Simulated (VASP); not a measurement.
# Fe (Im-3m) in VASP: notebook

The runs below take Fe through single point, with PBE.

Program: VASP 6.6.1. These are calculated values, not measurements. Logs are shortened: lines on timing, memory, paths and dates and some standing lists are left out, and cuts for length are marked.

### Step 1. The cell of the first run

Symmetry: Im-3m, No. 229, cubic system. The conventional cell has a = 2.886 Å, b = 2.886 Å, c = 2.886 Å, α = 90.00°, β = 90.00°, γ = 90.00°. Fe (site symmetry m-3m) has 14 Fe at 2.50 to 2.89 Å within 3.3 Å.

### Step 2. Single point, PBE, non-collinear spin, typed start, spin-orbit coupling

INCAR

```
SYSTEM = Fe
PREC = Accurate
ENCUT = 600
EDIFF = 1E-6
ISMEAR = -1
SIGMA = 0.1
LREAL = .False.
LASPH = .True.
NELM = 200
ALGO = Normal
ISIF = 2
LWAVE = .False.
LCHARG = .True.
MAGMOM = 0 0 3.5
LORBIT = 11
LSORBIT = .True.
GGA_COMPAT = .False.
LORBMOM = .True.
LMAXMIX = 4
GGA = PE
LVHAR = .True.
NBANDS = 19
```

KPOINTS

```
Automatic mesh
0
Gamma
  7 7 7
  0 0 0
```

POSCAR

```
Fe
1.0
   -1.4430000000      1.4430000000      1.4430000000
    1.4430000000     -1.4430000000      1.4430000000
    1.4430000000      1.4430000000     -1.4430000000
Fe
1
Direct
    0.0000000000      0.0000000000      0.0000000000
```

Potentials or basis: VASP PAW PBE potentials, release 64 (Fe).

Launch:

```bash
cat potpaw_PBE.64/Fe/POTCAR > POTCAR
mpirun -np 1 vasp_ncl > vasp.out
```

OUTCAR:

```text
SYSTEM = Fe
   PREC = Accurate
   ENCUT = 600
   EDIFF = 1E-6
   ISMEAR = -1
   LREAL = .False.
   LASPH = .True.
   NELM = 200
   ISIF = 2
   LORBIT = 11
   LSORBIT = .True.
   GGA = PE

 ion  position               nearest neighbor table
   1  0.000  0.000  0.000-

  LATTYP: Found a body centered cubic cell.
 ALAT       =     2.8860000000

  Lattice vectors:

 A1 = (  -1.4430000000,   1.4430000000,   1.4430000000)
 A2 = (   1.4430000000,  -1.4430000000,   1.4430000000)
 A3 = (   1.4430000000,   1.4430000000,  -1.4430000000)

Analysis of symmetry for initial positions (statically):
=====================================================================
 Subroutine PRICEL returns:
 Original cell was already a primitive cell.

 Routine SETGRP: Setting up the symmetry group for a
 body centered cubic supercell.

 Subroutine GETGRP returns: Found 48 space group operations
 (whereof 48 operations were pure point group operations)
 out of a pool of 48 trial point group operations.

The static configuration has the point symmetry O_h .

Analysis of symmetry for dynamics (positions and initial velocities):
=====================================================================
 Subroutine PRICEL returns:
 Original cell was already a primitive cell.

 Routine SETGRP: Setting up the symmetry group for a
 body centered cubic supercell.

 Subroutine GETGRP returns: Found 48 space group operations
 (whereof 48 operations were pure point group operations)
 out of a pool of 48 trial point group operations.

The dynamic configuration has the point symmetry O_h .

Analysis of structural, dynamic, and magnetic symmetry:
=====================================================================
 Subroutine PRICEL returns:
 Original cell was already a primitive cell.

 Routine SETGRP: Setting up the symmetry group for a
 body centered cubic supercell.

 Subroutine GETGRP returns: Found  8 space group operations
 (whereof  8 operations were pure point group operations)
 out of a pool of 48 trial point group operations.

The overall configuration has the point symmetry C_4h.

 Subroutine INISYM returns: Found  8 space group operations
 (whereof  8 operations are pure point group operations),
 and found     1 'primitive' translations

----------------------------------------------------------------------------------------

                                     Primitive cell

  volume of cell :      12.0187

  direct lattice vectors                    reciprocal lattice vectors
    -1.443000000  1.443000000  1.443000000     0.000000000  0.346500347  0.346500347
     1.443000000 -1.443000000  1.443000000     0.346500347  0.000000000  0.346500347
     1.443000000  1.443000000 -1.443000000     0.346500347  0.346500347  0.000000000

  length of vectors
     2.499349315  2.499349315  2.499349315     0.490025489  0.490025489  0.490025489

  position of ions in fractional coordinates (direct lattice)
     0.000000000  0.000000000  0.000000000

  ion indices of the primitive-cell ions
   primitive index   ion index
                 1           1

----------------------------------------------------------------------------------------

 KPOINTS: Automatic mesh

Automatic generation of k-mesh.
 Grid dimensions read from file:
 generate k-points for:    7    7    7

 Generating k-lattice:

  Cartesian coordinates                     Fractional coordinates (reciprocal lattice)
     0.000000000  0.049500050  0.049500050     0.142857143  0.000000000  0.000000000
     0.049500050  0.000000000  0.049500050     0.000000000  0.142857143  0.000000000
     0.049500050  0.049500050  0.000000000     0.000000000  0.000000000  0.142857143

  Length of vectors
     0.070003641  0.070003641  0.070003641

  Shift w.r.t. Gamma in fractional coordinates (k-lattice)
     0.000000000  0.000000000  0.000000000

[... 44 lines left out ...]
   ISPIN  =      1    spin polarized calculation?
   LNONCOLLINEAR =      T non collinear calculations
   LSORBIT =      T    spin-orbit coupling
   LASPH  =      T    aspherical Exc in radial PAW
   ENCUT  =  600.0 eV  44.10 Ry    6.64 a.u.   4.99  4.99  4.99*2*pi/ulx,y,z
   NELM   =    200;   NELMIN=  2; NELMDL= -5     # of ELM steps
   EDIFF  = 0.1E-05   stopping-criterion for ELM
   LREAL  =      F    real-space projection
   EDIFFG = 0.1E-04   stopping-criterion for IOM
   NSW    =      0    number of steps for IOM
   IBRION =     -1    ionic relax: 0-MD 1-quasi-New 2-CG
   NFREE  =      0    steps in history (QN), initial steepest desc. (CG)
   ISIF   =      2    stress and relaxation
   ISYM   =      2    0-nonsym 1-usesym 2-fastsym
   POTIM  = 0.5000    time-step for ionic-motion
   TEBEG  =    0.0;   TEEND  =   0.0 temperature during run
   PSTRESS=    0.0 pullay stress
   NELECT =       8.0000    total number of electrons
   NUPDOWN=      -1.0000    fix difference up-down
   EMIN   =  10.00;   EMAX   =-10.00  energy-range for DOS
   EFERMI =   0.00;   METHOD = LEGACY
   ISMEAR =    -1;   SIGMA  =   0.10  broadening in eV -4-tet -1-fermi 0-gaus
   EFERMI_NEDOS =   21; number of points for ismear=-14 and -15
   IALGO  =     38    algorithm
   IMIX   =      4    mixing-type and parameters
     AMIX     =   0.40;   BMIX     =  1.00
     AMIX_MAG =   1.60;   BMIX_MAG =  1.00
  volume/ion in A,a.u.               =      12.02        81.11
  Fermi-wavevector in a.u.,A,eV,Ry     =   1.429394  2.701162 27.798962  2.043166
  Thomas-Fermi vector in A             =   2.549352
   LORBIT       =     11    0 simple, 1 ext, 2 COOP (PROOUT), +10 PAW based schemes
   GGA     = PE    functional components
   LHFCALC =     F    Hartree Fock is set to
   AEXX    =    0.0000 exact exchange contribution
   IVDW    =     0    specifies the selected vdW correction
   LEPSILON=     F    determine dielectric tensor
   LRPA    =     F    only Hartree local field effects (RPA)
  energy-cutoff  :      600.00
  volume of cell :       12.02
 maximum number of plane-waves:       820
   NGX =  9   NGY =  9   NGZ =  9

 number of electron       8.0000000 magnetization       0.0000000      0.0000000      3.5000000

 number of electron       7.9999995 magnetization      -0.0000000      0.0000000      2.3249342

 Free energy of the ion-electron system (eV)
  ---------------------------------------------------
  ext. energy  EPLUGINS =         0.00000000
  ---------------------------------------------------
  free energy    TOTEN  =        -8.25337406 eV

  energy without entropy =       -8.22639233  energy(sigma->0) =       -8.23988319

 E-fermi :   5.2733     XC(G=0): -12.7996

 val. band max:        5.1788464558   @ k =  -0.2857   0.2857   0.4286
 cond. band min:       5.2966963989   @ k =  -0.4286   0.4286   0.1429
 fundamental gap:      0.1178499431
 Fermi energy:         5.2733295728

 k-point     1 :       0.0000    0.0000    0.0000
  band No.  band energies     occupation
      1      -2.8670      1.00000
      2      -2.6621      1.00000
      3       2.9984      1.00000
      4       3.0254      1.00000
      5       3.0568      1.00000
      6       4.1361      0.99999
[... 505 lines left out ...]
      6       4.1307      0.99999
[... 11 lines left out ...]
     18      19.6171      0.00000
     19      35.0143      0.00000

 [... further k-points ...]

------------------------ aborting loop because EDIFF is reached ----------------------------------------

  FORCE on cell =-STRESS in cart. coord.  units (eV):
  Direction    XX          YY          ZZ          XY          YZ          ZX
  --------------------------------------------------------------------------------------
  -------------------------------------------------------------------------------------
  Total       -0.6698882     -0.6698882     -0.6676291     -0.0000004     -0.0000000      0.0000000
  in kB      -89.3005120    -89.3005120    -88.9993512     -0.0000501     -0.0000000      0.0000000
  external PRESSURE =     -89.2001250 kB  Pullay stress =       0.0000000 kB

 VOLUME and BASIS-vectors are now :
 -----------------------------------------------------------------------------
  energy-cutoff  :      600.00
  volume of cell :       12.02
      direct lattice vectors                 reciprocal lattice vectors
    -1.443000000  1.443000000  1.443000000     0.000000000  0.346500347  0.346500347
     1.443000000 -1.443000000  1.443000000     0.346500347  0.000000000  0.346500347
     1.443000000  1.443000000 -1.443000000     0.346500347  0.346500347  0.000000000

 POSITION                                       TOTAL-FORCE (eV/Angst)
 -----------------------------------------------------------------------------------
      0.00000      0.00000      0.00000         0.000000     -0.000000      0.000000
 -----------------------------------------------------------------------------------
    total drift:                                0.000000     -0.000000      0.000000

  FREE ENERGIE OF THE ION-ELECTRON SYSTEM (eV)
  ---------------------------------------------------
  free  energy   TOTEN  =        -8.2533740561 eV

  energy  without entropy=       -8.2263923318  energy(sigma->0) =       -8.23988319

 orbital moment (x)

 # of ion     p       d       tot
 ----------------------------------------
  1        -0.000  -0.000  -0.000
 ----------------------------------------
           -0.000  -0.000  -0.000

 orbital moment (y)

 # of ion     p       d       tot
 ----------------------------------------
  1        -0.000  -0.000  -0.000
 ----------------------------------------
           -0.000  -0.000  -0.000

 orbital moment (z)

 # of ion     p       d       tot
 ----------------------------------------
  1         0.000   0.050   0.050
 ----------------------------------------
            0.000   0.050   0.050

 Spin-Orbit-Coupling matrix elements

 Ion:    1  E_soc:     -0.0120610
 l=   1
     0.0000000    -0.0002989    -0.0002821
    -0.0002989     0.0000000    -0.0002989
    -0.0002821    -0.0002989     0.0000000
 l=   2
     0.0000000    -0.0003938     0.0000000    -0.0003938    -0.0011813
    -0.0003938     0.0000000    -0.0010290    -0.0004307    -0.0003465
     0.0000000    -0.0010290     0.0000000    -0.0010290     0.0000000
    -0.0003938    -0.0004307    -0.0010290     0.0000000    -0.0003465
    -0.0011813    -0.0003465     0.0000000    -0.0003465     0.0000000
 l=   3
     0.0000000     0.0000000     0.0000000     0.0000000     0.0000000     0.0000000     0.0000000
     0.0000000     0.0000000     0.0000000     0.0000000     0.0000000     0.0000000     0.0000000
     0.0000000     0.0000000     0.0000000     0.0000000     0.0000000     0.0000000     0.0000000
     0.0000000     0.0000000     0.0000000     0.0000000     0.0000000     0.0000000     0.0000000
     0.0000000     0.0000000     0.0000000     0.0000000     0.0000000     0.0000000     0.0000000
     0.0000000     0.0000000     0.0000000     0.0000000     0.0000000     0.0000000     0.0000000
     0.0000000     0.0000000     0.0000000     0.0000000     0.0000000     0.0000000     0.0000000

 total charge

# of ion       s       p       d       tot
------------------------------------------
    1        0.464   0.494   6.199   7.157

 magnetization (x)

# of ion       s       p       d       tot
------------------------------------------
    1       -0.000   0.000   0.000  -0.000

 magnetization (y)

# of ion       s       p       d       tot
------------------------------------------
    1        0.000   0.000   0.000   0.000

 magnetization (z)

# of ion       s       p       d       tot
------------------------------------------
    1       -0.012  -0.045   2.383   2.326
```

Run time: 1.9 min. Hardware: 1 thread of Intel Xeon (Emerald Rapids), shared host; peak memory 0.17 GiB.

Results:

| Property | Result |
| --- | --- |
| Free energy | -8.2534 eV |
| Pressure | -8.9 GPa |
| Net moment | 2.32 μB per cell |
| Valence electrons inside the program's atomic spheres | Fe 7.16 |

Moments on the atoms (μB; x, y, z):
```
Fe  0.00 0.00 2.33
```

Caveat: the k points lie up to 0.44 Å⁻¹ apart.

### Step 3. Single point, PBE, non-collinear spin, typed start, spin-orbit coupling

INCAR

```
  ALGO = Normal
  EDIFF = 1E-6
  ENCUT = 600
  GGA = PE
  GGA_COMPAT = F
  ISIF = 2
  ISMEAR = -1
  LASPH = T
  LCHARG = F
  LMAXMIX = 4
  LNONCOLLINEAR = T
  LORBIT = 11
  LORBMOM = T
  LREAL = F
  LSORBIT = T
  LWAVE = F
  MAGMOM = 3.5 0 0
  NBANDS = 19
  NELM = 200
  PREC = Accurate
  SIGMA = 0.1
```

KPOINTS

```
k-points
0
Gamma
  7 7 7
```

POSCAR is that of step 2.

Potentials or basis: VASP PAW PBE potentials, release 64 (Fe).

Launch:

```bash
cat potpaw_PBE.64/Fe/POTCAR > POTCAR
mpirun -np 1 vasp_ncl > vasp.out
```

Run time: 1.8 min. Hardware: 1 thread of Intel Xeon 8481C, shared host; peak memory 0.17 GiB.

The run converged. Its results:

* Free energy: -8.2534 eV
* Pressure: -8.9 GPa
* Net moment: 2.32 μB per cell
* Valence electrons inside the program's atomic spheres: Fe 7.16

Moments on the atoms (μB; x, y, z):
```
Fe  2.33 0.00 0.00
```

Caveat: the k points lie up to 0.44 Å⁻¹ apart.
